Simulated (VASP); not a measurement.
A run of VASP 6.6.1 is set up as follows.

INCAR

```
SYSTEM = CsI
  ALGO = Normal
  EDIFF = 1E-6
  ENCUT = 500
  GGA = PE
  GGA_COMPAT = .False.
  ISIF = 2
  ISMEAR = 0
  LASPH = .True.
  LCHARG = .False.
  LREAL = .False.
  LWAVE = .False.
  NBANDS = 15
  NELM = 120
  PREC = Accurate
  SIGMA = 0.1
```

File KPOINTS:

```
k-points
0
Gamma
  4 4 4
  0 0 0
```

POSCAR

```
CsI
1.0
    0.0000000000      3.9050812700      3.9050812700
    3.9050812700      0.0000000000      3.9050812700
    3.9050812700      3.9050812700      0.0000000000
Cs I
1 1
Direct
    0.0000000000      0.0000000000      0.0000000000
    0.5000000000      0.5000000000      0.5000000000
```

Potentials or basis: VASP PAW PBE potentials, release 64 (Cs_sv, I).

Launch:

```sh
$ cat potpaw_PBE.64/Cs_sv/POTCAR potpaw_PBE.64/I/POTCAR > POTCAR
$ mpirun -np 1 vasp_std > vasp.out
```

**Question.** Predict the band gap on the k mesh.

**Answer.** 3.90 eV.

**Question.** Predict the pressure.

**Answer.** 0.2 GPa.

Caveat: spin-orbit coupling is left out, which moves the levels of the heavy elements.

Cost: the PBE single point behind this (2 atoms in its input) took 15 s of wall time on one MPI rank of AMD EPYC 7R43 (Zen 3). The host was shared with other jobs, which can slow a run.
